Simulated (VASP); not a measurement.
# CeO3 (ReO3 type) (Pm-3m) in VASP: notebook, part 2 of 2

VASP 6.6.1.

### 3 Single point, PBE

This run uses another cell than the first one, of 21.23 Å³/atom, 1.020 times its volume.

INCAR

```
PREC = Accurate
ENCUT = 520
EDIFF = 1E-7
ISMEAR = -1
SIGMA = 0.06122561905347299
LREAL = False
LASPH = True
NELM = 100
ALGO = Normal
ISIF = 2
LWAVE = False
LCHARG = True
GGA = PE
LELF = True
LVHAR = True
NBANDS = 23
```

KPOINTS

```
regular mesh
0
Gamma
  9 9 9
```

POSCAR

```
CeO3
1.0
    4.3956921336      0.0000000000      0.0000000000
    0.0000000000      4.3956921336      0.0000000000
    0.0000000000      0.0000000000      4.3956921336
Ce O
1 3
Direct
    0.0000000000      0.0000000000      0.0000000000
    0.5000000000      0.0000000000      0.0000000000
    0.0000000000      0.5000000000      0.0000000000
    0.0000000000      0.0000000000      0.5000000000
```

Potentials or basis: VASP PAW PBE potentials, release 64 (Ce, O).

Launch:

```sh
> cat potpaw_PBE.64/Ce/POTCAR potpaw_PBE.64/O/POTCAR > POTCAR
> mpirun -np 1 vasp_std > vasp.out
```

OUTCAR:

```text
PREC = Accurate
   ENCUT = 520
   EDIFF = 1E-7
   ISMEAR = -1
   LREAL = False
   LASPH = True
   NELM = 100
   ISIF = 2
   GGA = PE

 ion  position               nearest neighbor table
   1  0.000  0.000  0.000-   2 2.20   3 2.20   4 2.20   4 2.20   3 2.20   2 2.20
   2  0.500  0.000  0.000-   1 2.20   1 2.20
   3  0.000  0.500  0.000-   1 2.20   1 2.20
   4  0.000  0.000  0.500-   1 2.20   1 2.20

  LATTYP: Found a simple cubic cell.
 ALAT       =     4.3956921336

  Lattice vectors:

 A1 = (   4.3956921336,   0.0000000000,   0.0000000000)
 A2 = (   0.0000000000,   4.3956921336,   0.0000000000)
 A3 = (   0.0000000000,   0.0000000000,   4.3956921336)

Analysis of symmetry for initial positions (statically):
=====================================================================
 Subroutine PRICEL returns:
 Original cell was already a primitive cell.

 Routine SETGRP: Setting up the symmetry group for a
 simple cubic supercell.

 Subroutine GETGRP returns: Found 48 space group operations
 (whereof 48 operations were pure point group operations)
 out of a pool of 48 trial point group operations.

The static configuration has the point symmetry O_h .

Analysis of symmetry for dynamics (positions and initial velocities):
=====================================================================
 Subroutine PRICEL returns:
 Original cell was already a primitive cell.

 Routine SETGRP: Setting up the symmetry group for a
 simple cubic supercell.

 Subroutine GETGRP returns: Found 48 space group operations
 (whereof 48 operations were pure point group operations)
 out of a pool of 48 trial point group operations.

The dynamic configuration has the point symmetry O_h .

 Subroutine INISYM returns: Found 48 space group operations
 (whereof 48 operations are pure point group operations),
 and found     1 'primitive' translations

----------------------------------------------------------------------------------------

                                     Primitive cell

  volume of cell :      84.9340

  direct lattice vectors                    reciprocal lattice vectors
     4.395692134  0.000000000  0.000000000     0.227495459  0.000000000  0.000000000
     0.000000000  4.395692134  0.000000000     0.000000000  0.227495459  0.000000000
     0.000000000  0.000000000  4.395692134     0.000000000  0.000000000  0.227495459

  length of vectors
     4.395692134  4.395692134  4.395692134     0.227495459  0.227495459  0.227495459

  position of ions in fractional coordinates (direct lattice)
     0.000000000  0.000000000  0.000000000
     0.500000000  0.000000000  0.000000000
     0.000000000  0.500000000  0.000000000
     0.000000000  0.000000000  0.500000000

  ion indices of the primitive-cell ions
   primitive index   ion index
                 1           1
                 2           2
                 3           3
                 4           4

----------------------------------------------------------------------------------------

 KPOINTS: regular mesh

Automatic generation of k-mesh.
 Grid dimensions read from file:
 generate k-points for:    9    9    9

 Generating k-lattice:

  Cartesian coordinates                     Fractional coordinates (reciprocal lattice)
     0.025277273  0.000000000  0.000000000     0.111111111  0.000000000  0.000000000
     0.000000000  0.025277273  0.000000000     0.000000000  0.111111111  0.000000000
     0.000000000  0.000000000  0.025277273     0.000000000  0.000000000  0.111111111

  Length of vectors
     0.025277273  0.025277273  0.025277273

  Shift w.r.t. Gamma in fractional coordinates (k-lattice)
     0.000000000  0.000000000  0.000000000

 Subroutine IBZKPT returns following result:
 ===========================================

 Found     35 irreducible k-points:

 Following reciprocal coordinates:
            Coordinates               Weight
  0.000000  0.000000  0.000000      1.000000
  0.111111  0.000000  0.000000      6.000000
  0.222222  0.000000  0.000000      6.000000
  0.333333  0.000000  0.000000      6.000000
  0.444444  0.000000  0.000000      6.000000
  0.111111  0.111111  0.000000     12.000000
[... 16 lines left out ...]
  0.333333  0.333333  0.111111     24.000000
  0.444444  0.333333  0.111111     48.000000
 [... further k-points ...]
   k-points           NKPTS =     35   k-points in BZ     NKDIM =     35   number of bands    NBANDS=     23
   number of dos      NEDOS =    301   number of ions     NIONS =      4
   total plane-waves  NPLWV =  46656
   dimension x,y,z NGX =    36 NGY =   36 NGZ =   36
   dimension x,y,z NGXF=    72 NGYF=   72 NGZF=   72
   ions per type =               1   3
   NGX,Y,Z   is equivalent  to a cutoff of  13.62, 13.62, 13.62 a.u.
   NGXF,Y,Z  is equivalent  to a cutoff of  27.23, 27.23, 27.23 a.u.
 SYSTEM =  unknown system
   PREC   = accura    normal or accurate (medium, high low for compatibility)
   ISTART =      0    job   : 0-new  1-cont  2-samecut
   ICHARG =      2    charge: 1-file 2-atom 10-const
   ISPIN  =      1    spin polarized calculation?
   LNONCOLLINEAR =      F non collinear calculations
   LSORBIT =      F    spin-orbit coupling
   LASPH  =      T    aspherical Exc in radial PAW
   ENCUT  =  520.0 eV  38.22 Ry    6.18 a.u.   8.17  8.17  8.17*2*pi/ulx,y,z
   NELM   =    100;   NELMIN=  2; NELMDL= -5     # of ELM steps
   EDIFF  = 0.1E-06   stopping-criterion for ELM
   LREAL  =      F    real-space projection
   EDIFFG = 0.1E-05   stopping-criterion for IOM
   NSW    =      0    number of steps for IOM
   IBRION =     -1    ionic relax: 0-MD 1-quasi-New 2-CG
   NFREE  =      0    steps in history (QN), initial steepest desc. (CG)
   ISIF   =      2    stress and relaxation
   ISYM   =      2    0-nonsym 1-usesym 2-fastsym
   POTIM  = 0.5000    time-step for ionic-motion
   TEBEG  =    0.0;   TEEND  =   0.0 temperature during run
   PSTRESS=    0.0 pullay stress
   NELECT =      30.0000    total number of electrons
   NUPDOWN=      -1.0000    fix difference up-down
   EMIN   =  10.00;   EMAX   =-10.00  energy-range for DOS
   EFERMI =   0.00;   METHOD = LEGACY
   ISMEAR =    -1;   SIGMA  =   0.06  broadening in eV -4-tet -1-fermi 0-gaus
   EFERMI_NEDOS =   21; number of points for ismear=-14 and -15
   IALGO  =     38    algorithm
   IMIX   =      4    mixing-type and parameters
     AMIX     =   0.40;   BMIX     =  1.00
     AMIX_MAG =   1.60;   BMIX_MAG =  1.00
  volume/ion in A,a.u.               =      21.23       143.29
  Fermi-wavevector in a.u.,A,eV,Ry     =   1.157234  2.186856 18.220804  1.339191
  Thomas-Fermi vector in A             =   2.293848
   LORBIT       =      0    0 simple, 1 ext, 2 COOP (PROOUT), +10 PAW based schemes
   GGA     = PE    functional components
   LHFCALC =     F    Hartree Fock is set to
   AEXX    =    0.0000 exact exchange contribution
   IVDW    =     0    specifies the selected vdW correction
   LEPSILON=     F    determine dielectric tensor
   LRPA    =     F    only Hartree local field effects (RPA)
 non-spin polarized calculation
  energy-cutoff  :      520.00
  volume of cell :       84.93
 maximum number of plane-waves:      2316
 NGX is ok and might be reduce to    36
   NGX = 17   NGY = 17   NGZ = 17

 number of electron      29.9999980 magnetization

 Free energy of the ion-electron system (eV)
  ---------------------------------------------------
  ext. energy  EPLUGINS =         0.00000000
  ---------------------------------------------------
  free energy    TOTEN  =       -27.69578642 eV

  energy without entropy =      -27.58828993  energy(sigma->0) =      -27.64203818

 E-fermi :  -1.2138     XC(G=0):  -7.9183

 val. band max:       -1.2143811276   @ k =   0.3333   0.3333   0.3333
 cond. band min:      -1.2123851899   @ k =   0.3333   0.3333   0.0000
 fundamental gap:      0.0019959377
 Fermi energy:        -1.2137678557

 k-point     1 :       0.0000    0.0000    0.0000
  band No.  band energies     occupation
      1     -33.0746      2.00000
      2     -17.0547      2.00000
      3     -17.0547      2.00000
      4     -16.6315      2.00000
      5     -16.1559      2.00000
      6     -16.1559      2.00000
[... 15 lines left out ...]
     22       2.6927      0.00000
     23       2.6927      0.00000
[... 575 lines left out ...]
      1     -33.0206      2.00000
      2     -18.9511      2.00000
      3     -18.6952      2.00000
      4     -17.5018      2.00000
      5     -15.3807      2.00000
      6     -13.3372      2.00000
[... 15 lines left out ...]
     22       1.8668      0.00000
     23       2.3359      0.00000

 [... further k-points ...]
[... 5 lines left out ...]
  --------------------------------------------------------------------------------------
  -------------------------------------------------------------------------------------
  Total       -0.9685978     -0.9685978     -0.9685978      0.0000000     -0.0000000      0.0000000
  in kB      -18.2714176    -18.2714176    -18.2714176      0.0000000     -0.0000000      0.0000000
  external PRESSURE =     -18.2714176 kB  Pullay stress =       0.0000000 kB

 VOLUME and BASIS-vectors are now :
 -----------------------------------------------------------------------------
  energy-cutoff  :      520.00
  volume of cell :       84.93
      direct lattice vectors                 reciprocal lattice vectors
     4.395692134  0.000000000  0.000000000     0.227495459  0.000000000  0.000000000
     0.000000000  4.395692134  0.000000000     0.000000000  0.227495459  0.000000000
     0.000000000  0.000000000  4.395692134     0.000000000  0.000000000  0.227495459

 POSITION                                       TOTAL-FORCE (eV/Angst)
 -----------------------------------------------------------------------------------
      0.00000      0.00000      0.00000         0.000000      0.000000      0.000000
      2.19785      0.00000      0.00000         0.000000      0.000000      0.000000
      0.00000      2.19785      0.00000         0.000000      0.000000      0.000000
      0.00000      0.00000      2.19785         0.000000      0.000000      0.000000
 -----------------------------------------------------------------------------------
    total drift:                                0.000000      0.000000     -0.000000

  FREE ENERGIE OF THE ION-ELECTRON SYSTEM (eV)
  ---------------------------------------------------
  free  energy   TOTEN  =       -27.6957864212 eV

  energy  without entropy=      -27.5882899338  energy(sigma->0) =      -27.64203818
```

stdout:

```text
POSCAR found type information on POSCAR CeO
 POSCAR found :  2 types and       4 ions
 scaLAPACK will be used
 LDA part: xc-table for (Slater+PW92), standard interpolation
 POSCAR, INCAR and KPOINTS ok, starting setup
 FFT: planning ... GRIDC
 FFT: planning ... GRID_SOFT
 FFT: planning ... GRID
 WAVECAR not read
 entering main loop
```

Run time: 80 s. Hardware: 1 thread of Intel Xeon Platinum 8488C (Sapphire Rapids), shared host; peak memory 0.25 GiB.

Results:

| Property | Result |
| --- | --- |
| Free energy | -27.6958 eV |
| Pressure | -1.8 GPa |
| Band gap on the k mesh | zero (band 15 reaches -0.89 eV, above the bottom of band 16 at -1.43 eV) |

Levels at points of the mesh, in eV from the Fermi level:
| k point | band 12 | band 13 | band 14 | band 15 | band 16 | band 17 | band 18 | band 19 |
| --- | --- | --- | --- | --- | --- | --- | --- | --- |
| (0.00, 0.00, 0.00) | -0.62 | -0.62 | 0.32 | 0.32 | 0.32 | 2.58 | 3.05 | 3.05 |

Caveat: spin-orbit coupling is left out, which moves the levels of the heavy elements; the run has no spin polarisation; without U or exact exchange the f levels are misplaced, which can close gaps and shift moments and volumes.

### 4 Single point, PBE

This run uses another cell than the first one, of 21.23 Å³/atom, 1.020 times its volume.

INCAR

```
SYSTEM = CeO3
PREC     = Accurate       ! precision mode
ENCUT    = 520            ! plane-wave cutoff, eV
EDIFF    = 1E-6           ! SCF threshold, eV
ISMEAR   = -1             ! smearing method
SIGMA    = 0.06122561905347299 ! smearing width, eV
LREAL    = .FALSE.        ! projectors in reciprocal space
LASPH    = .TRUE.         ! aspherical terms in the spheres
NELM     = 80             ! most SCF steps
ALGO     = Normal         ! electronic algorithm
ISIF     = 2              ! what is computed and relaxed
LWAVE    = .FALSE.        ! write WAVECAR
LCHARG   = .TRUE.         ! write CHGCAR
GGA      = PE             ! functional
LELF     = .TRUE.         ! ELF
LVHAR    = .TRUE.       
NBANDS   = 23             ! bands
```

KPOINTS

```
regular mesh
0
G
  9 9 9
  0 0 0
```

POSCAR is that of step 3.

Launch:

```sh
> cat potpaw_PBE.64/Ce/POTCAR potpaw_PBE.64/O/POTCAR > POTCAR
> mpirun -np 1 vasp_std > vasp.out
```

Wall time 72 s (1 thread of Intel Xeon Platinum 8488C (Sapphire Rapids), shared host); peak memory 0.24 GiB.

Results (log left out):

```
Free energy            : -27.6958 eV
Pressure               : -1.9 GPa
Band gap on the k mesh : zero (band 15 reaches -0.89 eV, above the bottom of band 16 at -1.43 eV)
```

Levels at points of the mesh, in eV from the Fermi level:
```csv
k point,band 13,band 14,band 15,band 16,band 17,band 18
"(0.00, 0.00, 0.00)",-0.62,0.32,0.32,0.32,2.58,3.05
```

Caveat: spin-orbit coupling is left out, which moves the levels of the heavy elements; the run has no spin polarisation; without U or exact exchange the f levels are misplaced, which can close gaps and shift moments and volumes. Spin polarisation is off, so any magnetic state and its effect on volume and gap are missing.

### 5 Single point, PBE

This run uses another cell than the first one, of 21.64 Å³/atom, 1.039 times its volume.

INCAR

```
PREC = Accurate ; ENCUT = 520
EDIFF = 1E-6 ; ISMEAR = -1
SIGMA = 0.06122561905347299 ; LREAL = F
LASPH = T ; NELM = 100
ALGO = Normal ; ISIF = 2
LWAVE = F ; LCHARG = F
GGA = PE ; NBANDS = 23
```

KPOINTS

```
regular mesh
0
Gamma
  9 9 9
```

POSCAR

```
CeO3
1.0
    4.4236909275      0.0000000000      0.0000000000
    0.0000000000      4.4236909275      0.0000000000
    0.0000000000      0.0000000000      4.4236909275
Ce O
1 3
Direct
    0.0000000000      0.0000000000      0.0000000000
    0.5000000000      0.0000000000      0.0000000000
    0.0000000000      0.5000000000      0.0000000000
    0.0000000000      0.0000000000      0.5000000000
```

Launch:

```sh
> cat potpaw_PBE.64/Ce/POTCAR potpaw_PBE.64/O/POTCAR > POTCAR
> mpirun -np 1 vasp_std > vasp.out
```

Wall time 80 s (1 thread of Intel Xeon Platinum 8488C (Sapphire Rapids), shared host); peak memory 0.25 GiB.

It converged, with:

| Quantity | Value |
| --- | --- |
| Free energy | -27.6750 eV |
| Pressure | -2.6 GPa |
| Band gap on the k mesh | zero (band 15 reaches -1.05 eV, above the bottom of band 16 at -1.53 eV) |

Levels at points of the mesh, in eV from the Fermi level:
| k point | band 13 | band 14 | band 15 | band 16 | band 17 | band 18 |
| --- | --- | --- | --- | --- | --- | --- |
| (0.00, 0.00, 0.00) | -0.58 | 0.28 | 0.28 | 0.28 | 2.54 | 2.99 |

Caveat: spin-orbit coupling is left out, which moves the levels of the heavy elements; the run has no spin polarisation; without U or exact exchange the f levels are misplaced, which can close gaps and shift moments and volumes. Spin polarisation is off, so any magnetic state and its effect on volume and gap are missing.

### 6 Summary

```tsv
cell	gap on the mesh (eV)	pressure (GPa)
a = 4.367 Å, 4 atoms	none	-1.0
a = 4.396 Å, 4 atoms	none	-1.9
a = 4.424 Å, 4 atoms	none	-2.6
```

Alike in all rows: task single point; level PBE; potentials or basis VASP PAW PBE potentials, release 64 (Ce, O); no spin polarisation; k mesh 9 × 9 × 9; cutoff (eV) 520; smearing fermi-dirac 0.0612256 eV.

Caveats: spin-orbit coupling is left out, which moves the levels of the heavy elements; the run has no spin polarisation; without U or exact exchange the f levels are misplaced, which can close gaps and shift moments and volumes.

Total energies depend on the potentials used, so only differences within one code and one set of settings carry meaning.
